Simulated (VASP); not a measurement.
As, 8 atoms in the cell. Symmetry: Pm-3n, No. 223, cubic system. The conventional cell has a = 5.271 Å, b = 5.271 Å, c = 5.271 Å, α = 90.00°, β = 90.00°, γ = 90.00°. Within 3.9 Å of As (site symmetry m-3) lie 12 As at 2.95 Å. Within 3.5 Å of As (site symmetry -4m2) lie 14 As at 2.64 to 3.23 Å. 

```yaml
Program: VASP 6.6.1
Task: relaxation of cell and atoms
Functional: BLYP
Potentials_or_basis: VASP PAW PBE potentials, release 64 (As)
Cutoff: 500 eV
k_mesh: 5 × 5 × 5
Occupations: fermi-dirac, width 0.1 eV
Spin: no spin polarisation
Dipole_correction: no
Further_INCAR_settings: ALGO = Normal; EDIFF = 1e-07; IBRION = 2; EDIFFG = -0.01; NSW = 80; ISIF = 3
```

Potentials or basis: VASP PAW PBE potentials, release 64 (As).

Launch:

```bash
$ cat potpaw_PBE.64/As/POTCAR > POTCAR
$ mpirun -np 1 vasp_std > vasp.out
```

Hardware: 1 thread of Intel Xeon 8481C, on a shared host.

Q: How long does it take, and how much memory?

A: Run time: 5.7 min on 1 thread of Intel Xeon 8481C, on a shared host, peak memory 0.25 GiB. Counts: scf iterations 43, k points 10, ion steps 5.
